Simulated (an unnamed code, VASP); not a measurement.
# One calculation of MgC2, two programs

```
CELL_PARAMETERS angstrom
3.95078 0.00000 0.00000
0.00000 3.95078 0.00000
0.00000 0.00000 4.98709
ATOMIC_POSITIONS crystal
Mg 0.00000 0.00000 0.50000
Mg 0.50000 0.50000 0.00000
C 0.38766 0.61235 0.50000
C 0.61235 0.38766 0.50000
C 0.88765 0.88765 0.00000
C 0.11235 0.11235 0.00000
```

Alike in both runs: task single point; functional revPBE; dispersion D4; k mesh 7 × 7 × 6; occupations gaussian, width 0.01 eV; no spin polarisation.

```csv
,VASP,unnamed code
version,VASP 6.6.1,unnamed code
potentials or method,"VASP PAW PBE potentials, release 64 (Mg_sv, C)",unnamed-code PAW
plane-wave cutoff (eV),840,420
valence electrons in the cell,36,36
```

```tsv
	VASP	unnamed code	unnamed code less VASP
gap on the k mesh at the Fermi level (eV)	2.63	2.63	0.000
least direct gap on the mesh (eV)	2.99	2.99	-0.004
pressure (GPa)	-0.6	-0.6	0.00
traceless stress, the component that is largest in VASP (GPa)	0.81	0.98	+0.174
rms of the force components (eV/Å)	0.129	0.076	-0.0532
```

VASP's potentials were made for PBE, not for revPBE. Atom by atom the forces differ by 0.053 eV/Å (rms over components).

Noted on the unnamed code's run: odd divisions of the mesh miss points on the zone boundary, where band edges often lie, so the gap on the mesh can be too wide.

Time and hardware:

- unnamed code: 2.9 s of wall time on 2 threads of an Intel Xeon Platinum 8259CL (Skylake/Cascade Lake), started by `dft run input.yaml --threads 2 --pin off --max-ram 5632MiB --backend cpu --events-out ev --progress --plain --runs-dir out`.

Each run was timed once on a shared host, so it is rough. A run may also have computed things that aren't shown. The unnamed code was a development build.
